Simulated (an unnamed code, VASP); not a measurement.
**TaTeS: VASP beside the unnamed code**

```xyz
3
Lattice="3.5556 0.0000 0.0000 -1.7778 3.0793 0.0000 0.0000 0.0000 32.0000" Properties=species:S:1:pos:R:3 pbc="T T T"
Ta    0.0000    0.0000   16.1782
S     0.0000    2.0528   17.5748
Te    0.0000    2.0528   14.2470
```

Change from the starting cell: biaxial strain +0.020, atoms relaxed.

Alike in both runs: functional PBE; dispersion D3(BJ); k mesh 15 × 15 × 1; occupations gaussian, width 0.1 eV; no spin polarisation.

The unnamed code relaxed the structure, and its values are those at the end. VASP's run is a single point on that final structure, the one shown.

```csv
,VASP,unnamed code
version,VASP 6.6.1,unnamed code
potentials or method,"VASP PAW PBE potentials, release 64 (Ta_pv, S, Te)","scalar-relativistic, plane waves, PAW"
plane-wave cutoff (eV),400,420
valence electrons in the cell,23,35
```

The unnamed code gave:

```
gap on the k mesh at the Fermi level (eV) : none
rms of the force components (eV/Å)        : 0.004
```

What did VASP give for the same quantities?

gap on the k mesh at the Fermi level (eV): none; rms of the force components (eV/Å): 0.010.

A gap of «none» marks a metal or a gap that the smearing closes. VASP's potentials hold 23 valence electrons a cell and the unnamed code's 35, so a difference there can come from the potentials and not from the codes. The unnamed code's warnings: stress scf threshold loose.

Spin-orbit coupling is off throughout.
